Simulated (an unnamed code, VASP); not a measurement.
SrTiO3: VASP beside the unnamed code

Contents of INCAR:

```
PREC     = Accurate       # precision mode
ENCUT    = 520            # plane-wave cutoff, eV
EDIFF    = 1E-7           # SCF threshold, eV
ISMEAR   = 0              # smearing method
SIGMA    = 0.05           # smearing width, eV
LREAL    = F              # projectors in reciprocal space
LASPH    = T              # aspherical terms in the spheres
NELM     = 80             # most SCF steps
ALGO     = Normal         # electronic algorithm
ISIF     = 2              # what is computed and relaxed
LWAVE    = F              # write WAVECAR
LCHARG   = T              # write CHGCAR
GGA      = PE             # functional
LELF     = T              # ELF
LVHAR    = T            
NBANDS   = 28             # bands
```

The input KPOINTS:

```
regular mesh
0
Gamma
  8 8 8
```

POSCAR

```
SrTiO3
1.0
    3.9364094381      0.0000000000      0.0000000000
    0.0000000000      3.9364094381      0.0000000000
    0.0000000000      0.0000000000      3.9364094381
Sr Ti O
1 1 3
Direct
    0.0267151876      0.0000000000      0.0000000000
    0.4836424431      0.5000000000      0.5000000000
   -0.0296744483      0.5000000000      0.5000000000
    0.4661530075      0.0000000000      0.5000000000
    0.4661530075      0.5000000000      0.0000000000
```

Input for the unnamed code:

```yaml
crystal:
  lattice:
    - [3.9364094381, 0.0, 0.0]
    - [0.0, 3.9364094381, 0.0]
    - [0.0, 0.0, 3.9364094381]
  atoms:
    - { symbol: Sr, position: [0.0267151876, 0.0, 0.0] }
    - { symbol: Ti, position: [0.4836424431, 0.5, 0.5] }
    - { symbol: O, position: [-0.0296744483, 0.5, 0.5] }
    - { symbol: O, position: [0.4661530075, 0.0, 0.5] }
    - { symbol: O, position: [0.4661530075, 0.5, 0.0] }
basis:
  ecutwfc: 520.0
kpoints:
  mp_grid: { grid: [8, 8, 8] }
hamiltonian:
  xc: pbe
  pseudopotentials: { kind: paw, paw: { folder: soft_1 } }
scf:
  occupations: { method: gaussian, width: 0.05 }
output:
  forces: true
  stress: true
  eigenvalues: true
```

Change from the starting cell: mode 1 frozen in at -0.077 Å and mode 7 at +0.115 Å (largest displacements).

Alike in both runs: task single point; functional PBE; k mesh 8 × 8 × 8; occupations gaussian, width 0.05 eV; no spin polarisation.

|  | VASP | unnamed code |
| --- | --- | --- |
| version | VASP 6.6.1 | unnamed code |
| potentials or method | VASP PAW PBE potentials, release 64 (Sr_sv, Ti_sv, O) | scalar-relativistic, plane waves, PAW |
| plane-wave cutoff (eV) | 520 | 520 |
| valence electrons in the cell | 40 | 40 |

|  | VASP | unnamed code | unnamed code less VASP |
| --- | --- | --- | --- |
| gap on the k mesh at the Fermi level (eV) | 1.82 | 1.85 | +0.033 |
| least direct gap on the mesh (eV) | 2.21 | 2.23 | +0.018 |
| pressure (GPa) | 1.8 | 1.2 | -0.63 |
| traceless stress, the component that is largest in VASP (GPa) | 0.44 | 0.44 | -0.005 |
| rms of the force components (eV/Å) | 0.226 | 0.220 | -0.0051 |

Atom by atom the forces differ by 0.012 eV/Å (rms over components). With one functional, cell and mesh, what is left measures potentials, basis and numerics.

Time and hardware:

|  | VASP | unnamed code |
| --- | --- | --- |
| wall time | not given | 15 s |
| run on | 1 core | 2 threads |
| processor | Intel Xeon 6975P-C (Granite Rapids) | Arm Neoverse N1 |
| launch command | `mpirun -np 1 vasp_std > vasp.out` | `dft run input.yaml --threads 2 --pin off --max-ram 4096MiB --backend cpu --events-out ev --progress --plain --runs-dir out` |

Each run was timed once on a shared host, so it is rough. A time includes anything else that the run computed. The unnamed code was a development build.
